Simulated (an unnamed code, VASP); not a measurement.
AlN in VASP and in the unnamed code

The input INCAR:

```
PREC = Accurate
ENCUT = 520
EDIFF = 1E-7
ISMEAR = 0
SIGMA = 0.1
LREAL = False
LASPH = True
NELM = 100
ALGO = Normal
ISIF = 2
LWAVE = False
LCHARG = False
GGA = CA
NBANDS = 11
```

Contents of KPOINTS:

```
Automatic mesh
0
Gamma
  8 8 8
```

The input POSCAR:

```
AlN
1.0
    0.0000000000      2.1839935600      2.1839935600
    2.1839935600      0.0000000000      2.1839935600
    2.1839935600      2.1839935600      0.0000000000
Al N
1 1
Direct
    0.0000000000      0.0000000000      0.0000000000
    0.2500000000      0.2500000000      0.2500000000
```

Input for the unnamed code:

```yaml
crystal:
  lattice:
    - [0.0, 2.18399356, 2.18399356]
    - [2.18399356, 0.0, 2.18399356]
    - [2.18399356, 2.18399356, 0.0]
  atoms:
    - { symbol: Al, position: [0.0, 0.0, 0.0] }
    - { symbol: "N", position: [0.25, 0.25, 0.25] }
basis:
  ecutwfc: 600.0
kpoints:
  mp_grid: { grid: [8, 8, 8] }
hamiltonian:
  xc: lda
  pseudopotentials: { kind: paw, paw: { folder: soft_1 } }
scf:
  occupations: { method: gaussian, width: 0.1 }
output:
  forces: true
  stress: true
  eigenvalues: true
```

Alike in both runs: task single point; functional LDA; k mesh 8 × 8 × 8; occupations gaussian, width 0.1 eV; no spin polarisation.

|  | VASP | unnamed code |
| --- | --- | --- |
| version | VASP 6.6.1 | unnamed code |
| potentials or method | VASP PAW LDA potentials, release 64 (Al, N), cutoff 520 eV | scalar-relativistic, plane waves, PAW |
| valence electrons in the cell | 8 | 8 |

VASP gave:

```
gap on the k mesh at the Fermi level (eV) : 3.22
least direct gap on the mesh (eV)         : 4.23
pressure (GPa)                            : -3.0
```

Q: Estimate the unnamed code's values.

A: gap on the k mesh at the Fermi level (eV): 3.24; least direct gap on the mesh (eV): 4.23; pressure (GPa): -3.6.

LDA's correlation is that of Perdew and Zunger in VASP and of Perdew and Wang (1992) in the unnamed code.

Cost of the runs:

- unnamed code: 0.84 s of wall time on 2 threads of an Intel Xeon Platinum 8488C (Sapphire Rapids), started by `dft run input.yaml --threads 2 --pin off --max-ram 6144MiB --backend cpu --events-out ev --progress --plain --runs-dir out`.

Each time is that of a single run on a shared host, so it is rough. A time includes anything else that the run computed. The unnamed code was a development build. These times show the scale of the cost.
